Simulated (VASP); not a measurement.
# Na16Li (a cell with a defect) in VASP: notebook

Na16Li (a cell with a defect) is run at these levels: PBE; tasks: single point.

Program: VASP 6.6.1. These are calculated values, not measurements. Logs are shortened: lines on timing, memory, paths and dates and some standing lists are left out, and cuts for length are marked.

## (1) The cell of the first run

The cell holds a defect, 17 atoms: a = 8.460 Å, b = 8.460 Å, c = 8.460 Å, α = 90.00°, β = 90.00°, γ = 90.00°.

## (2) Single point, PBE

File INCAR:

```
  PREC = Accurate
  ENCUT = 520
  EDIFF = 1E-6
  ISMEAR = 0
  SIGMA = 0.05
  LREAL = Auto
  LASPH = True
  NELM = 100
  ALGO = Normal
  ISIF = 2
  LWAVE = False
  LCHARG = False
  GGA = PE
  NBANDS = 72
```

File KPOINTS:

```
regular mesh
0
Gamma
  2 2 2
```

File POSCAR:

```
Na16Li
1.0
    8.4600000000      0.0000000000      0.0000000000
    0.0000000000      8.4600000000      0.0000000000
    0.0000000000      0.0000000000      8.4600000000
Na Li
16 1
Direct
   -0.0175251773     -0.0015046099      0.0385488180
    0.5729432624      0.0112312057     -0.0701724586
   -0.0506369976      0.4998247045      0.0198627660
    0.0241297872     -0.0117691489      0.4748562648
    0.2015190307      0.3049676123      0.2787609929
    0.5011741135      0.4644022459      0.0066202128
    0.4636400709      0.0043024823      0.5193651300
    0.7137278960      0.2253167849      0.2700713948
   -0.0251953901      0.5214607565      0.5006736407
    0.2459029551      0.7083712766      0.2513703310
    0.2275951537      0.2295059102      0.7942322695
    0.4820121749      0.4864834515      0.5300092199
    0.6934035461      0.7686403073      0.2554307329
    0.7852400709      0.2403676123      0.7173810875
    0.2466643026      0.7648718676      0.8042254137
    0.7620014184      0.7545758865      0.7327293144
    0.3458755319      0.0286254137      0.1638283688
```

Potentials or basis: VASP PAW PBE potentials, release 64 (Na_pv, Li_sv).

Started as:

```console
cat potpaw_PBE.64/Na_pv/POTCAR potpaw_PBE.64/Li_sv/POTCAR > POTCAR
mpirun -np 1 vasp_std > vasp.out
```

OUTCAR:

```text
PREC = Accurate
   ENCUT = 520
   EDIFF = 1E-6
   ISMEAR = 0
   LREAL = Auto
   LASPH = True
   NELM = 100
   ISIF = 2
   GGA = PE

 ion  position               nearest neighbor table
   1  0.982  0.998  0.039-
   2  0.573  0.011  0.930-
   3  0.949  0.500  0.020-
   4  0.024  0.988  0.475-
   5  0.202  0.305  0.279-
   6  0.501  0.464  0.007-
[... 9 lines left out ...]
  16  0.762  0.755  0.733-
  17  0.346  0.029  0.164-

  LATTYP: Found a simple cubic cell.
 ALAT       =     8.4600000000

  Lattice vectors:

 A1 = (   8.4600000000,   0.0000000000,   0.0000000000)
 A2 = (   0.0000000000,   8.4600000000,   0.0000000000)
 A3 = (   0.0000000000,   0.0000000000,   8.4600000000)

Analysis of symmetry for initial positions (statically):
=====================================================================
 Subroutine PRICEL returns:
 Original cell was already a primitive cell.

 Routine SETGRP: Setting up the symmetry group for a
 simple cubic supercell.

 Subroutine GETGRP returns: Found  1 space group operations
 (whereof  1 operations were pure point group operations)
 out of a pool of 48 trial point group operations.

The static configuration has the point symmetry C_1 .

Analysis of symmetry for dynamics (positions and initial velocities):
=====================================================================
 Subroutine PRICEL returns:
 Original cell was already a primitive cell.

 Routine SETGRP: Setting up the symmetry group for a
 simple cubic supercell.

 Subroutine GETGRP returns: Found  1 space group operations
 (whereof  1 operations were pure point group operations)
 out of a pool of 48 trial point group operations.

The dynamic configuration has the point symmetry C_1 .

 Subroutine INISYM returns: Found  1 space group operations
 (whereof  1 operations are pure point group operations),
 and found     1 'primitive' translations

----------------------------------------------------------------------------------------

                                     Primitive cell

  volume of cell :     605.4957

  direct lattice vectors                    reciprocal lattice vectors
[... 94 lines left out ...]
   ISPIN  =      1    spin polarized calculation?
   LNONCOLLINEAR =      F non collinear calculations
   LSORBIT =      F    spin-orbit coupling
   LASPH  =      T    aspherical Exc in radial PAW
   ENCUT  =  520.0 eV  38.22 Ry    6.18 a.u.  15.73 15.73 15.73*2*pi/ulx,y,z
   NELM   =    100;   NELMIN=  2; NELMDL= -5     # of ELM steps
   EDIFF  = 0.1E-05   stopping-criterion for ELM
   LREAL  =      T    real-space projection
   EDIFFG = 0.1E-04   stopping-criterion for IOM
   NSW    =      0    number of steps for IOM
[... 5 lines left out ...]
   TEBEG  =    0.0;   TEEND  =   0.0 temperature during run
   PSTRESS=    0.0 pullay stress
   NELECT =     115.0000    total number of electrons
   NUPDOWN=      -1.0000    fix difference up-down
   EMIN   =  10.00;   EMAX   =-10.00  energy-range for DOS
   EFERMI =   0.00;   METHOD = LEGACY
   ISMEAR =     0;   SIGMA  =   0.05  broadening in eV -4-tet -1-fermi 0-gaus
   EFERMI_NEDOS =   21; number of points for ismear=-14 and -15
   IALGO  =     38    algorithm
   IMIX   =      4    mixing-type and parameters
     AMIX     =   0.40;   BMIX     =  1.00
     AMIX_MAG =   1.60;   BMIX_MAG =  1.00
  volume/ion in A,a.u.               =      35.62       240.36
  Fermi-wavevector in a.u.,A,eV,Ry     =   0.941031  1.778290 12.048484  0.885539
  Thomas-Fermi vector in A             =   2.068501
   LORBIT       =      0    0 simple, 1 ext, 2 COOP (PROOUT), +10 PAW based schemes
   GGA     = PE    functional components
   LHFCALC =     F    Hartree Fock is set to
   AEXX    =    0.0000 exact exchange contribution
   IVDW    =     0    specifies the selected vdW correction
   LEPSILON=     F    determine dielectric tensor
   LRPA    =     F    only Hartree local field effects (RPA)
 non-spin polarized calculation
 Gauss-broadening in eV      SIGMA  =   0.05
  energy-cutoff  :      520.00
  volume of cell :      605.50
 maximum number of plane-waves:     16384
 NGX is ok and might be reduce to    64

 number of electron     115.0000009 magnetization

 Free energy of the ion-electron system (eV)
  ---------------------------------------------------
  ext. energy  EPLUGINS =         0.00000000
  ---------------------------------------------------
  free energy    TOTEN  =       -22.05934874 eV

  energy without entropy =      -22.02275087  energy(sigma->0) =      -22.04104980

 E-fermi :   0.2027     XC(G=0):  -6.5459

 val. band max:        0.1956896157   @ k =   0.5000   0.0000   0.5000
 cond. band min:       0.2222822825   @ k =   0.5000   0.5000   0.0000
 fundamental gap:      0.0265926667
 Fermi energy:         0.2027457615

 k-point     1 :       0.0000    0.0000    0.0000
  band No.  band energies     occupation
      1     -46.8060      2.00000
      2     -24.7295      2.00000
      3     -24.7085      2.00000
      4     -24.6944      2.00000
      5     -24.6929      2.00000
      6     -24.6924      2.00000
[... 565 lines left out ...]
     68       2.5706      0.00000
     69       2.5826      0.00000
 [bands above 69 left out]

------------------------ aborting loop because EDIFF is reached ----------------------------------------

  FORCE on cell =-STRESS in cart. coord.  units (eV):
  Direction    XX          YY          ZZ          XY          YZ          ZX
  --------------------------------------------------------------------------------------
  -------------------------------------------------------------------------------------
  Total        1.3196150      1.7073303      1.1368255     -0.5272568      0.3864299     -1.5535861
  in kB        3.4917790      4.5176965      3.0081070     -1.3951524      1.0225164     -4.1108802
  external PRESSURE =       3.6725275 kB  Pullay stress =       0.0000000 kB

 VOLUME and BASIS-vectors are now :
 -----------------------------------------------------------------------------
  energy-cutoff  :      520.00
  volume of cell :      605.50
      direct lattice vectors                 reciprocal lattice vectors
     8.460000000  0.000000000  0.000000000     0.118203310  0.000000000  0.000000000
     0.000000000  8.460000000  0.000000000     0.000000000  0.118203310  0.000000000
     0.000000000  0.000000000  8.460000000     0.000000000  0.000000000  0.118203310

 POSITION                                       TOTAL-FORCE (eV/Angst)
 -----------------------------------------------------------------------------------
      8.31174      8.44727      0.32612        -0.000357     -0.001656     -0.000729
      4.84710      0.09502      7.86634        -0.000118      0.015371     -0.007110
      8.03161      4.22852      0.16804         0.004619     -0.002080      0.003609
      0.20414      8.36043      4.01728        -0.002416     -0.007074      0.001996
      1.70485      2.58003      2.35832         0.004529     -0.007973      0.005752
      4.23993      3.92884      0.05601         0.000905     -0.004142     -0.004098
[... 9 lines left out ...]
      6.44653      6.38371      6.19889        -0.009156     -0.008661      0.003338
      2.92611      0.24217      1.38599         0.000967     -0.007379     -0.003755
 -----------------------------------------------------------------------------------
    total drift:                               -0.001595      0.000195     -0.002076

  FREE ENERGIE OF THE ION-ELECTRON SYSTEM (eV)
  ---------------------------------------------------
  free  energy   TOTEN  =       -22.0593487391 eV

  energy  without entropy=      -22.0227508670  energy(sigma->0) =      -22.04104980
```

Wall time 3.9 min (1 thread of Intel Xeon 6975P-C (Granite Rapids), shared host); peak memory 0.64 GiB.

Results:

```yaml
Free_energy: -22.0593 eV
Largest_force: 0.017 eV/Å
Band_gap_on_the_k_mesh: zero (an odd number of electrons rules out a gap without spin polarisation)
```

Forces in eV/Å, atoms in the order of the input:
```
Na   0.000 -0.002 -0.001
Na   0.000  0.015 -0.007
Na   0.005 -0.002  0.004
Na  -0.002 -0.007  0.002
Na   0.005 -0.008  0.006
Na   0.001 -0.004 -0.004
Na  -0.003  0.005  0.003
Na   0.000  0.002  0.002
Na   0.002  0.008  0.002
Na   0.004 -0.005 -0.001
Na  -0.003  0.003 -0.002
Na   0.000  0.001  0.006
Na  -0.009  0.006 -0.003
Na   0.009  0.005 -0.008
Na   0.002 -0.002  0.002
Na  -0.009 -0.009  0.003
Li   0.001 -0.007 -0.004
```

Levels at points of the mesh, in eV from the Fermi level:
```tsv
k point	band 53	band 54	band 55	band 56	band 57	band 58	band 59	band 60	band 61	band 62
(0.00, 0.00, 0.00)	-1.03	-1.02	-0.97	-0.93	0.67	0.69	0.79	0.86	0.93	0.96
(0.50, 0.00, 0.00)	-0.59	-0.56	-0.53	-0.50	-0.48	-0.46	-0.44	1.21	1.23	1.33
(0.00, 0.50, 0.00)	-0.61	-0.58	-0.57	-0.48	-0.46	-0.43	-0.35	1.13	1.29	1.31
(0.00, 0.00, 0.50)	-0.59	-0.58	-0.56	-0.48	-0.46	-0.45	-0.41	1.17	1.26	1.29
(0.50, 0.50, 0.00)	-2.03	-0.22	-0.07	-0.02	0.02	0.02	0.04	0.04	0.08	1.59
(0.00, 0.50, 0.50)	-2.01	-0.23	-0.07	-0.02	-0.01	0.02	0.04	0.06	0.10	1.59
(0.50, 0.00, 0.50)	-2.01	-0.18	-0.12	-0.03	-0.01	0.02	0.04	0.06	0.12	1.54
(0.50, 0.50, 0.50)	-1.56	-1.55	-1.51	-1.47	-1.41	1.76	1.77	1.82	2.22	2.22
```

Caveat: the k points lie up to 0.37 Å⁻¹ apart, too coarse for converged energies and pressures of a metal; the cutoff is under 1.25 times the usual one of these potentials, so pressure, stress and relaxed cells hold a basis-set (Pulay) error.

## (3) Single point, PBE

File INCAR:

```
SYSTEM = Na16Li
ALGO = Normal ; EDIFF = 1E-7
ENCUT = 520 ; GGA = PE
ISIF = 2 ; ISMEAR = 0
LASPH = .TRUE. ; LCHARG = .FALSE.
LREAL = Auto ; LWAVE = .FALSE.
NBANDS = 72 ; NELM = 80
PREC = Accurate ; SIGMA = 0.05
```

File KPOINTS:

```
k-points
0
G
  2 2 2
  0 0 0
```

File POSCAR:

```
Na16Li
1.0
    8.4600000000      0.0000000000      0.0000000000
    0.0000000000      8.4600000000      0.0000000000
    0.0000000000      0.0000000000      8.4600000000
Na Li
16 1
Direct
   -0.0556588652     -0.0039089835      0.0072767139
    0.5297348700      0.0413699764     -0.0274060284
    0.0196620567      0.5649937352      0.0315578014
    0.0122379433     -0.0136151300      0.4554618203
    0.2448614657      0.2620255319      0.2273191489
    0.4688445626      0.5319476359     -0.0057505910
    0.4759562648      0.0201641844      0.4786063830
    0.7335635934      0.2926617021      0.2385037825
   -0.0102900709      0.5018810875      0.5101657210
    0.3015975177      0.6617291962      0.3530784870
    0.2188531915      0.2337539007      0.7889156028
    0.4984730496      0.4388586288      0.5655783688
    0.7033231678      0.7496624113      0.2524920804
    0.7812361702      0.2884531915      0.7866139480
    0.2476111111      0.7801546099      0.7518057920
    0.7247117021      0.7583589835      0.7342878251
    0.2578611111     -0.1089547281      0.1193182033
```

Potentials or basis: VASP PAW PBE potentials, release 64 (Na_pv, Li_sv).

Started as:

```console
cat potpaw_PBE.64/Na_pv/POTCAR potpaw_PBE.64/Li_sv/POTCAR > POTCAR
mpirun -np 1 vasp_std > vasp.out
```

Run time: 5.2 min. Hardware: 1 thread of Intel Xeon 6975P-C (Granite Rapids), shared host; peak memory 0.64 GiB.

The run converged. Its results:

```
Free energy            : -22.0729 eV
Largest force          : 0.021 eV/Å
Band gap on the k mesh : zero (an odd number of electrons rules out a gap without spin polarisation)
```

Forces in eV/Å, atoms in the order of the input:
```
Na   0.004  0.001  0.010
Na   0.007 -0.001 -0.010
Na  -0.005 -0.002  0.001
Na  -0.003 -0.001 -0.005
Na  -0.005  0.001  0.002
Na  -0.002 -0.003 -0.001
Na   0.001 -0.002  0.002
Na  -0.006  0.000  0.000
Na  -0.006  0.001 -0.004
Na  -0.007 -0.002  0.000
Na  -0.001  0.001 -0.001
Na  -0.001  0.003  0.000
Na  -0.007 -0.002  0.000
Na   0.006  0.001  0.001
Na  -0.003 -0.001  0.000
Na   0.007  0.000  0.002
Li   0.020  0.007  0.002
```

Levels at points of the mesh, in eV from the Fermi level:
| k point | band 53 | band 54 | band 55 | band 56 | band 57 | band 58 | band 59 | band 60 | band 61 | band 62 |
| --- | --- | --- | --- | --- | --- | --- | --- | --- | --- | --- |
| (0.00, 0.00, 0.00) | -1.03 | -1.00 | -0.96 | -0.93 | 0.68 | 0.70 | 0.76 | 0.89 | 0.94 | 0.97 |
| (0.50, 0.00, 0.00) | -0.60 | -0.57 | -0.57 | -0.51 | -0.47 | -0.41 | -0.33 | 1.14 | 1.31 | 1.35 |
| (0.00, 0.50, 0.00) | -0.60 | -0.57 | -0.52 | -0.49 | -0.46 | -0.45 | -0.43 | 1.21 | 1.25 | 1.30 |
| (0.00, 0.00, 0.50) | -0.60 | -0.58 | -0.56 | -0.48 | -0.45 | -0.44 | -0.40 | 1.17 | 1.25 | 1.29 |
| (0.50, 0.50, 0.00) | -2.03 | -0.22 | -0.07 | 0.00 | 0.00 | 0.03 | 0.06 | 0.07 | 0.08 | 1.61 |
| (0.00, 0.50, 0.50) | -1.99 | -0.18 | -0.11 | -0.04 | -0.01 | 0.02 | 0.04 | 0.08 | 0.13 | 1.55 |
| (0.50, 0.00, 0.50) | -1.99 | -0.22 | -0.07 | -0.03 | -0.02 | 0.02 | 0.05 | 0.08 | 0.13 | 1.60 |
| (0.50, 0.50, 0.50) | -1.57 | -1.55 | -1.49 | -1.48 | -1.38 | 1.77 | 1.78 | 1.85 | 2.16 | 2.20 |

Caveat: the k points lie up to 0.37 Å⁻¹ apart, too coarse for converged energies and pressures of a metal; the cutoff is under 1.25 times the usual one of these potentials, so pressure, stress and relaxed cells hold a basis-set (Pulay) error.

(Continued in part 2 of 2.)

The gap in the log of VASP goes by the Fermi energy; the results here count the filled bands.